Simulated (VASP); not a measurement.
# W in VASP: further runs

W is run at these levels: PBE; tasks: single point.

Program: VASP 6.6.1. These are calculated values, not measurements. Logs are shortened: lines on timing, memory, paths and dates and some standing lists are left out, and cuts for length are marked.

### Step 1. The cell of the first run

The structure is cubic, space group Fm-3m (No. 225). Conventional cell: a = 4.036 Å, b = 4.036 Å, c = 4.036 Å, α = 90.00°, β = 90.00°, γ = 90.00°. W (site symmetry m-3m) has 12 W at 2.85 Å within 3.8 Å.

This isn't the form of W at room conditions, which is bcc.

### Step 2. Single point, PBE

Input file INCAR:

```
ALGO     = Normal         # electronic algorithm
EDIFF    = 1E-6           # SCF threshold, eV
ENCUT    = 500            # plane-wave cutoff, eV
GGA      = PE             # functional
GGA_COMPAT= False        
ISIF     = 2              # what is computed and relaxed
ISMEAR   = -1             # smearing method
LASPH    = True           # aspherical terms in the spheres
LCHARG   = False          # write CHGCAR
LREAL    = False          # projectors in reciprocal space
LWAVE    = False          # write WAVECAR
NBANDS   = 13             # bands
NELM     = 120            # most SCF steps
PREC     = Accurate       # precision mode
SIGMA    = 0.05           # smearing width, eV
```

Input file KPOINTS:

```
k-points
0
Gamma
  8 8 8
```

Input file POSCAR:

```
W
1.0
    0.0000000000      2.0182384195      2.0182384195
    2.0182384195      0.0000000000      2.0182384195
    2.0182384195      2.0182384195      0.0000000000
W
1
Direct
    0.0000000000      0.0000000000      0.0000000000
```

Potentials or basis: VASP PAW PBE potentials, release 64 (W_sv).

Command:

```sh
> cat potpaw_PBE.64/W_sv/POTCAR > POTCAR
> mpirun -np 1 vasp_std > vasp.out
```

OUTCAR:

```text
EDIFF = 1E-6
   ENCUT = 500
   GGA = PE
   ISIF = 2
   ISMEAR = -1
   LASPH = True
   LREAL = False
   NELM = 120
   PREC = Accurate

 ion  position               nearest neighbor table
   1  0.000  0.000  0.000-

  LATTYP: Found a face centered cubic cell.
 ALAT       =     4.0364768390

  Lattice vectors:

 A1 = (   0.0000000000,   2.0182384195,   2.0182384195)
 A2 = (   2.0182384195,   0.0000000000,   2.0182384195)
 A3 = (   2.0182384195,   2.0182384195,   0.0000000000)

Analysis of symmetry for initial positions (statically):
=====================================================================
 Subroutine PRICEL returns:
 Original cell was already a primitive cell.

 Routine SETGRP: Setting up the symmetry group for a
 face centered cubic supercell.

 Subroutine GETGRP returns: Found 48 space group operations
 (whereof 48 operations were pure point group operations)
 out of a pool of 48 trial point group operations.

The static configuration has the point symmetry O_h .

Analysis of symmetry for dynamics (positions and initial velocities):
=====================================================================
 Subroutine PRICEL returns:
 Original cell was already a primitive cell.

 Routine SETGRP: Setting up the symmetry group for a
 face centered cubic supercell.

 Subroutine GETGRP returns: Found 48 space group operations
 (whereof 48 operations were pure point group operations)
 out of a pool of 48 trial point group operations.

The dynamic configuration has the point symmetry O_h .

 Subroutine INISYM returns: Found 48 space group operations
 (whereof 48 operations are pure point group operations),
 and found     1 'primitive' translations

----------------------------------------------------------------------------------------

                                     Primitive cell

  volume of cell :      16.4417

  direct lattice vectors                    reciprocal lattice vectors
     0.000000000  2.018238419  2.018238419    -0.247740800  0.247740800  0.247740800
     2.018238419  0.000000000  2.018238419     0.247740800 -0.247740800  0.247740800
     2.018238419  2.018238419  0.000000000     0.247740800  0.247740800 -0.247740800

  length of vectors
     2.854220145  2.854220145  2.854220145     0.429099652  0.429099652  0.429099652

  position of ions in fractional coordinates (direct lattice)
     0.000000000  0.000000000  0.000000000

  ion indices of the primitive-cell ions
   primitive index   ion index
                 1           1

----------------------------------------------------------------------------------------

 KPOINTS: k-points

Automatic generation of k-mesh.
 Grid dimensions read from file:
 generate k-points for:    8    8    8

 Generating k-lattice:

  Cartesian coordinates                     Fractional coordinates (reciprocal lattice)
    -0.030967600  0.030967600  0.030967600     0.125000000  0.000000000  0.000000000
     0.030967600 -0.030967600  0.030967600     0.000000000  0.125000000  0.000000000
     0.030967600  0.030967600 -0.030967600     0.000000000  0.000000000  0.125000000

  Length of vectors
     0.053637457  0.053637457  0.053637457

  Shift w.r.t. Gamma in fractional coordinates (k-lattice)
     0.000000000  0.000000000  0.000000000

 Subroutine IBZKPT returns following result:
 ===========================================

 Found     29 irreducible k-points:

 Following reciprocal coordinates:
            Coordinates               Weight
  0.000000  0.000000  0.000000      1.000000
  0.125000  0.000000  0.000000      8.000000
  0.250000  0.000000  0.000000      8.000000
  0.375000  0.000000  0.000000      8.000000
  0.500000  0.000000  0.000000      4.000000
  0.125000  0.125000  0.000000      6.000000
[... 16 lines left out ...]
  0.500000  0.250000  0.125000     48.000000
 -0.375000  0.250000  0.125000     24.000000
 [... further k-points ...]
   k-points           NKPTS =     29   k-points in BZ     NKDIM =     29   number of bands    NBANDS=     13
   number of dos      NEDOS =    301   number of ions     NIONS =      1
   total plane-waves  NPLWV =  13824
   dimension x,y,z NGX =    24 NGY =   24 NGZ =   24
   dimension x,y,z NGXF=    48 NGYF=   48 NGZF=   48
   ions per type =               1
   NGX,Y,Z   is equivalent  to a cutoff of  13.98, 13.98, 13.98 a.u.
   NGXF,Y,Z  is equivalent  to a cutoff of  27.96, 27.96, 27.96 a.u.
 SYSTEM =  unknown system
   PREC   = accura    normal or accurate (medium, high low for compatibility)
   ISTART =      0    job   : 0-new  1-cont  2-samecut
   ICHARG =      2    charge: 1-file 2-atom 10-const
   ISPIN  =      1    spin polarized calculation?
   LNONCOLLINEAR =      F non collinear calculations
   LSORBIT =      F    spin-orbit coupling
   LASPH  =      T    aspherical Exc in radial PAW
   ENCUT  =  500.0 eV  36.75 Ry    6.06 a.u.   5.20  5.20  5.20*2*pi/ulx,y,z
   NELM   =    120;   NELMIN=  2; NELMDL= -5     # of ELM steps
   EDIFF  = 0.1E-05   stopping-criterion for ELM
   LREAL  =      F    real-space projection
   EDIFFG = 0.1E-04   stopping-criterion for IOM
   NSW    =      0    number of steps for IOM
   IBRION =     -1    ionic relax: 0-MD 1-quasi-New 2-CG
   NFREE  =      0    steps in history (QN), initial steepest desc. (CG)
   ISIF   =      2    stress and relaxation
   ISYM   =      2    0-nonsym 1-usesym 2-fastsym
   POTIM  = 0.5000    time-step for ionic-motion
   TEBEG  =    0.0;   TEEND  =   0.0 temperature during run
   PSTRESS=    0.0 pullay stress
   NELECT =      14.0000    total number of electrons
   NUPDOWN=      -1.0000    fix difference up-down
   EMIN   =  10.00;   EMAX   =-10.00  energy-range for DOS
   EFERMI =   0.00;   METHOD = LEGACY
   ISMEAR =    -1;   SIGMA  =   0.05  broadening in eV -4-tet -1-fermi 0-gaus
   EFERMI_NEDOS =   21; number of points for ismear=-14 and -15
   IALGO  =     38    algorithm
   IMIX   =      4    mixing-type and parameters
     AMIX     =   0.40;   BMIX     =  1.00
     AMIX_MAG =   1.60;   BMIX_MAG =  1.00
  volume/ion in A,a.u.               =      16.44       110.95
  Fermi-wavevector in a.u.,A,eV,Ry     =   1.551678  2.932247 32.758826  2.407706
  Thomas-Fermi vector in A             =   2.656163
   LORBIT       =      0    0 simple, 1 ext, 2 COOP (PROOUT), +10 PAW based schemes
   GGA     = PE    functional components
   LHFCALC =     F    Hartree Fock is set to
   AEXX    =    0.0000 exact exchange contribution
   IVDW    =     0    specifies the selected vdW correction
   LEPSILON=     F    determine dielectric tensor
   LRPA    =     F    only Hartree local field effects (RPA)
 non-spin polarized calculation
  energy-cutoff  :      500.00
  volume of cell :       16.44
 maximum number of plane-waves:       444
 NGX is ok and might be reduce to    24
   NGX = 11   NGY = 11   NGZ = 11

 number of electron      14.0000002 magnetization

 Free energy of the ion-electron system (eV)
  ---------------------------------------------------
  ext. energy  EPLUGINS =         0.00000000
  ---------------------------------------------------
  free energy    TOTEN  =       -12.48894871 eV

  energy without entropy =      -12.47614145  energy(sigma->0) =      -12.48254508

 E-fermi :  10.3953     XC(G=0): -13.4283

 val. band max:       10.3823333491   @ k =   0.2500   0.1250   0.0000
 cond. band min:      10.4439994079   @ k =   0.1250   0.1250   0.0000
 fundamental gap:      0.0616660588
 Fermi energy:        10.3952647251

 k-point     1 :       0.0000    0.0000    0.0000
  band No.  band energies     occupation
      1     -63.2337      2.00000
      2     -26.8650      2.00000
      3     -26.8650      2.00000
      4     -26.8650      2.00000
      5       1.4814      2.00000
      6       9.8994      1.99990
      7       9.8994      1.99990
      8       9.8994      1.99990
      9      13.0156      0.00000
     10      13.0156      0.00000
     11      23.2443      0.00000
     12      28.4604      0.00000
     13      28.4604      0.00000

 k-point     2 :       0.1250    0.0000    0.0000
  band No.  band energies     occupation
      1     -63.2184      2.00000
      2     -27.0418      2.00000
      3     -26.8877      2.00000
      4     -26.8877      2.00000
      5       2.1434      2.00000
      6       9.4359      2.00000
      7      10.1793      1.97375
      8      10.1793      1.97375
      9      12.7913      0.00000
     10      12.7913      0.00000
     11      24.4727      0.00000
     12      26.4101      0.00000
     13      29.7063      0.00000

 k-point     3 :       0.2500    0.0000    0.0000
  band No.  band energies     occupation
      1     -63.1813      2.00000
      2     -27.4531      2.00000
      3     -26.9421      2.00000
      4     -26.9421      2.00000
      5       3.6971      2.00000
      6       8.8999      2.00000
      7      10.3365      1.52806
      8      10.3365      1.52806
      9      13.1021      0.00000
     10      13.1021      0.00000
     11      23.4957      0.00000
     12      27.2257      0.00000
     13      32.9335      0.00000
[... 305 lines left out ...]
 k-point    23 :       0.5000    0.2500    0.1250
  band No.  band energies     occupation
      1     -63.1236      2.00000
      2     -27.7591      2.00000
      3     -27.2813      2.00000
      4     -27.0788      2.00000
      5       6.2446      2.00000
      6       8.1229      2.00000
      7       8.7475      2.00000
      8      11.4841      0.00000
      9      13.9761      0.00000
     10      16.9431      0.00000
     11      22.1841      0.00000
     12      26.6081      0.00000
     13      27.0696      0.00000

 k-point    24 :      -0.3750    0.2500    0.1250
  band No.  band energies     occupation
      1     -63.1111      2.00000
      2     -27.8485      2.00000
      3     -27.3209      2.00000
      4     -27.1141      2.00000
      5       6.4476      2.00000
      6       7.9143      2.00000
      7       9.5551      2.00000
      8      11.1589      0.00000
      9      14.9675      0.00000
     10      18.2839      0.00000
     11      19.6163      0.00000
     12      26.1012      0.00000
     13      27.3766      0.00000

 [... further k-points ...]

------------------------ aborting loop because EDIFF is reached ----------------------------------------

  FORCE on cell =-STRESS in cart. coord.  units (eV):
  Direction    XX          YY          ZZ          XY          YZ          ZX
  --------------------------------------------------------------------------------------
  -------------------------------------------------------------------------------------
  Total        0.1082618      0.1082618      0.1082618     -0.0000000      0.0000000     -0.0000000
  in kB       10.5496605     10.5496605     10.5496605     -0.0000000      0.0000000     -0.0000000
  external PRESSURE =      10.5496605 kB  Pullay stress =       0.0000000 kB

 VOLUME and BASIS-vectors are now :
 -----------------------------------------------------------------------------
  energy-cutoff  :      500.00
  volume of cell :       16.44
      direct lattice vectors                 reciprocal lattice vectors
     0.000000000  2.018238419  2.018238419    -0.247740800  0.247740800  0.247740800
     2.018238419  0.000000000  2.018238419     0.247740800 -0.247740800  0.247740800
     2.018238419  2.018238419  0.000000000     0.247740800  0.247740800 -0.247740800

 POSITION                                       TOTAL-FORCE (eV/Angst)
 -----------------------------------------------------------------------------------
      0.00000      0.00000      0.00000         0.000000      0.000000      0.000000
 -----------------------------------------------------------------------------------
    total drift:                               -0.000000      0.000000     -0.000000

  FREE ENERGIE OF THE ION-ELECTRON SYSTEM (eV)
  ---------------------------------------------------
  free  energy   TOTEN  =       -12.4889487082 eV

  energy  without entropy=      -12.4761414487  energy(sigma->0) =      -12.48254508
```

Run time: 7.2 s. Hardware: 1 thread of Intel Xeon 8481C, shared host; peak memory 0.14 GiB.

Results:

* Free energy: -12.4889 eV
* Pressure: 1.1 GPa
* Band gap on the k mesh: zero (bands 7 and 8 overlap by 3.60 eV)

Caveat: spin-orbit coupling is left out, which moves the levels of the heavy elements.

### Step 3. Single point, PBE (x and y stretched by -1.5 %, z held)

Input file INCAR:

```
SYSTEM = W
PREC = Accurate
ENCUT = 500
EDIFF = 1E-6
ISMEAR = -1
SIGMA = 0.05
LREAL = .FALSE.
LASPH = .TRUE.
NELM = 120
ALGO = Normal
ISIF = 2
LWAVE = .FALSE.
LCHARG = .FALSE.
GGA = PE
NBANDS = 13
GGA_COMPAT = .FALSE.
```

Input file KPOINTS:

```
regular mesh
0
G
  16 16 16
  0 0 0
```

Input file POSCAR:

```
W
1.0
    0.0000000000      1.9879648432      2.0182384195
    1.9879648432      0.0000000000      2.0182384195
    1.9879648432      1.9879648432      0.0000000000
W
1
Direct
    0.0000000000      0.0000000000      0.0000000000
```

Potentials or basis: VASP PAW PBE potentials, release 64 (W_sv).

Command:

```sh
> cat potpaw_PBE.64/W_sv/POTCAR > POTCAR
> mpirun -np 1 vasp_std > vasp.out
```

Wall time 62 s (1 thread of Intel Xeon 8481C, shared host); peak memory 0.19 GiB.

The run converged. Its results:

| Property | Result |
| --- | --- |
| Free energy | -12.4623 eV |
| Pressure | 9.7 GPa |
| Band gap on the k mesh | zero (bands 7 and 8 overlap by 3.83 eV) |

Stress tensor (GPa, compression positive):
```
 8.09  0.00  0.00
 0.00  8.09  0.00
 0.00  0.00 13.01
```

Levels at points of the mesh, in eV from the Fermi level:
```tsv
k point	band 4	band 5	band 6	band 7	band 8	band 9	band 10	band 11
(0.00, 0.00, 0.00)	-37.22	-9.15	-0.74	-0.53	-0.53	2.49	2.80	12.81
(0.50, 0.00, 0.00)	-37.37	-5.77	-0.96	-0.72	0.71	5.16	5.30	10.71
(0.50, 0.50, 0.00)	-37.65	-5.71	-4.69	2.99	5.22	5.99	5.99	12.13
(0.50, 0.00, 0.50)	-37.68	-5.70	-4.72	3.30	5.18	5.88	6.12	11.77
```

Caveat: the cell differs from its parent crystal (x and y stretched by -1.5 %, z held); the cell stands under pressure; spin-orbit coupling is left out, which moves the levels of the heavy elements.

### Step 4. Single point, PBE

Input file INCAR:

```
ALGO = Normal
EDIFF = 1E-6
ENCUT = 500
GGA = PE
GGA_COMPAT = F
ISIF = 2
ISMEAR = -1
LASPH = T
LCHARG = F
LREAL = F
LWAVE = F
NBANDS = 13
NELM = 120
PREC = Accurate
SIGMA = 0.05
```

Input file KPOINTS:

```
k-points
0
Gamma
  5 5 5
```

Input file POSCAR:

```
W
1.0
    0.0000000000      2.0182384195      2.0182384195
    2.0182384195      0.0000000000      2.0182384195
    2.0182384195      2.0182384195      0.0000000000
W
1
Direct
    0.0000000000      0.0000000000      0.0000000000
```

Command:

```sh
> cat potpaw_PBE.64/W_sv/POTCAR > POTCAR
> mpirun -np 1 vasp_std > vasp.out
```

It took 1.9 s on 1 thread of Intel Xeon 8481C, shared host; peak memory 0.14 GiB.

The run converged. Its results:

```
Free energy            : -12.5001 eV
Pressure               : -0.1 GPa
Band gap on the k mesh : zero (bands 7 and 8 overlap by 2.08 eV)
```

Levels at points of the mesh, in eV from the Fermi level:
| k point | band 5 | band 6 | band 7 | band 8 | band 9 | band 10 |
| --- | --- | --- | --- | --- | --- | --- |
| (0.00, 0.00, 0.00) | -9.37 | -0.94 | -0.94 | -0.94 | 2.18 | 2.18 |

Caveat: the k points lie up to 0.54 Å⁻¹ apart, too coarse for converged energies and pressures of a metal; spin-orbit coupling is left out, which moves the levels of the heavy elements.

### Step 5. Overview

```tsv
cell	k mesh	gap on the mesh (eV)	pressure (GPa)
a = 2.854 Å, angles 60.0°, 1 atom	8 × 8 × 8	none	1.1
a = 2.833, b = 2.833, c = 2.811 Å, angles 60.3, 60.3, 59.5°, 1 atom	16 × 16 × 16	none	9.7
a = 2.854 Å, angles 60.0°, 1 atom	5 × 5 × 5	none	-0.1
```

Alike in all rows: task single point; level PBE; potentials or basis VASP PAW PBE potentials, release 64 (W_sv); no spin polarisation; cutoff (eV) 500; smearing fermi-dirac 0.05 eV.

Caveats: some runs use coarse meshes; spin-orbit coupling is left out, which moves the levels of the heavy elements; the cell stands under pressure (at least some runs).

Total energies depend on the potentials used, so only differences within one code and one set of settings carry meaning.

The gap in the log of VASP goes by the Fermi energy; the results here count the filled bands.